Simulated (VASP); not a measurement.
Write the native input for VASP 6.6.1 that does the following.

* Task: single point
* Functional: PBEsol
* Potentials or basis: VASP PAW PBE potentials, release 64 (Ga_d, N)
* Cutoff: 600 eV
* k mesh: 6 × 6 × 4
* Occupations: gaussian, width 0.1 eV
* Spin: no spin polarisation
* Dipole correction: no
* Further INCAR settings: ALGO = Normal; EDIFF = 1e-06; NBANDS = 26

The structure of GaN lies in POSCAR:

```
GaN
1.0
    3.1886268500      0.0000000000      0.0000000000
   -1.5943134200      2.7614318500      0.0000000000
    0.0000000000      0.0000000000      5.1380845300
Ga N
2 2
Direct
    0.3333333300      0.6666666700      0.0000000000
    0.6666666700      0.3333333300      0.5000000000
    0.3333333300      0.6666666700      0.3750000000
    0.6666666700      0.3333333300      0.8750000000
```

One way to write it, as run:

INCAR

```
PREC = Accurate ; ENCUT = 600
EDIFF = 1E-6 ; ISMEAR = 0
SIGMA = 0.1 ; LREAL = False
LASPH = True ; NELM = 120
ALGO = Normal ; ISIF = 2
LWAVE = False ; LCHARG = False
GGA = PS ; NBANDS = 26
GGA_COMPAT = False
```

KPOINTS

```
regular mesh
0
Gamma
  6 6 4
```

Potentials or basis: VASP PAW PBE potentials, release 64 (Ga_d, N).

The run is started by

```bash
$ cat potpaw_PBE.64/Ga_d/POTCAR potpaw_PBE.64/N/POTCAR > POTCAR
$ mpirun -np 1 vasp_std > vasp.out
```

Results of the run:

```
Pressure               : 0.7 GPa
Largest force          : 0.223 eV/Å
Band gap on the k mesh : 1.94 eV
```

Caveat: the stress differs along the axes, from -1 to 4 GPa; the PAW data sets were made with another functional, which shifts forces and pressure a little.

Wall time 24 s on 1 thread of AMD EPYC 7R43 64-Core Processor (Zen 3) (shared host), peak memory 0.15 GiB.
